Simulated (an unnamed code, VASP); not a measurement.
## One calculation of WSe2, two programs

File INCAR:

```
  PREC = Accurate
  ENCUT = 400
  EDIFF = 1E-6
  ISMEAR = 0
  SIGMA = 0.04
  LREAL = F
  LASPH = T
  NELM = 120
  ALGO = Normal
  ISIF = 2
  LWAVE = F
  LCHARG = T
  LDIPOL = T
  IDIPOL = 3
  DIPOL = 0.5 0.5 0.373
  GGA = PS
  IVDW = 13
  LELF = T
  LVHAR = T
  LVACPOTAV = T
  NBANDS = 20
  GGA_COMPAT = F
  NELMDL = -8
```

File KPOINTS:

```
Automatic mesh
0
Gamma
  12 12 1
```

Contents of POSCAR:

```
WSe2
1.0
    3.3033090957      0.0000000000      0.0000000000
   -1.6516545479      2.8607495934      0.0000000000
    0.0000000000      0.0000000000     25.0400000000
Se W
2 1
Direct
    0.6666666667      0.3333333333      0.3063336259
    0.6666666667      0.3333333333      0.4387215603
    0.3333333333      0.6666666667      0.3724914231
```

Input for the unnamed code:

```yaml
crystal:
  lattice:
    - [3.3033090957, 0.0, 0.0]
    - [-1.6516545479, 2.8607495934, 0.0]
    - [0.0, 0.0, 25.04]
  atoms:
    - { symbol: Se, position: [0.6666666667, 0.3333333333, 0.3063336259] }
    - { symbol: W, position: [0.3333333333, 0.6666666667, 0.3724914231] }
    - { symbol: Se, position: [0.6666666667, 0.3333333333, 0.4387215603] }
basis:
  ecutwfc: 420
kpoints:
  mp_grid: { grid: [12, 12, 1] }
hamiltonian:
  xc: pbesol
  dispersion: d4
scf:
  occupations: { method: gaussian, width: 0.04 }
  n_extra_bands: 7
  max_iter: 160
output:
  forces: true
  eigenvalues: true
  write_density: true
  write_potential: true
  elf: true
  volumetric_format: npy
efield:
  axis: 3
  dipole_correction: true
```

Alike in both runs: task single point; functional PBEsol; dispersion D4; k mesh 12 × 12 × 1; occupations gaussian, width 0.04 eV; no spin polarisation.

|  | VASP | unnamed code |
| --- | --- | --- |
| version | VASP 6.6.1 | unnamed code |
| potentials or method | VASP PAW PBE potentials, release 64 (Se, W_sv), cutoff 400 eV | scalar-relativistic, plane waves, PAW |
| valence electrons in the cell | 26 | 46 |

|  | VASP | unnamed code | unnamed code less VASP |
| --- | --- | --- | --- |
| gap on the k mesh at the Fermi level (eV) | 1.55 | 1.55 | +0.004 |
| least direct gap on the mesh (eV) | 1.55 | 1.55 | +0.004 |
| rms of the force components (eV/Å) | 0.032 | 0.011 | -0.0206 |

VASP's potentials were made for PBE, not for PBEsol. VASP's potentials hold 26 valence electrons a cell and the unnamed code's 46, so a difference there can come from the potentials and not from the codes. The unnamed code's warnings: xc potential rough in thin density.

Spin-orbit coupling is off throughout.

How long it took:

- unnamed code: 5.3 s of wall time on 2 threads of an Intel Xeon Platinum 8488C (Sapphire Rapids), started by `dft run input.yaml --threads 2 --pin off --max-ram 5120MiB --backend cpu --events-out ev --progress --plain --runs-dir out`.

Each run was timed once on a shared host, so it is rough. A time includes anything else that the run computed. The unnamed code was a development build. These times show the scale of the cost.
